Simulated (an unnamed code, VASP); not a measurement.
# KNi: VASP beside the unnamed code

```
K Ni
1.0
     1.70136   -2.52290    0.00000
     1.70136    2.52290    0.00000
     0.00000    0.00000    4.85907
K Ni
1 1
Direct
  0.50000 0.50000 0.50000
  0.00000 0.00000 0.00000
```

Alike in both runs: task single point; functional PBE; k mesh 9 × 9 × 6; occupations fermi-dirac, width 0.05 eV; collinear spin.

|  | VASP | unnamed code |
| --- | --- | --- |
| version | VASP 6.6.1 | unnamed code |
| potentials or method | VASP PAW PBE potentials, release 64 (K_sv, Ni), cutoff 520 eV | all-electron LAPW, scalar-relativistic |

The unnamed code gave:

| Property | Result |
| --- | --- |
| gap on the k mesh at the Fermi level (eV) | none |
| pressure (GPa) | 1.6 |
| traceless stress, the component that is largest in VASP (GPa) | -3.73 |
| net moment per atom (μB) | 0.04 |
| size of the moment on the site where the two differ most (μB) | 0.10 |

Q: Estimate VASP's values.

A: gap on the k mesh at the Fermi level (eV): none; pressure (GPa): 1.9; traceless stress, the component that is largest in VASP (GPa): -3.65; net moment per atom (μB): 0.00; size of the moment on the site where the two differ most (μB): 0.00.

Site moments also hang on the region over which each program counts them. A gap of «none» marks a metal or a gap that the smearing closes. The unnamed code ran all-electron here, and VASP with PAW potentials.

How long it took:

|  | VASP | unnamed code |
| --- | --- | --- |
| wall time | not given | 29 s |
| run on | 1 core | 2 threads |
| processor | Intel Xeon 6975P-C (Granite Rapids) | Arm Neoverse V1 |
| launch command | `mpirun -np 1 vasp_std > vasp.out` | `dft run input.yaml --threads 2 --pin off --max-ram 6144MiB --backend cpu --events-out ev --progress --plain --runs-dir out` |

Each time is that of a single run on a shared host, so it is rough. A run may also have computed things that aren't shown. The unnamed code was a development build.
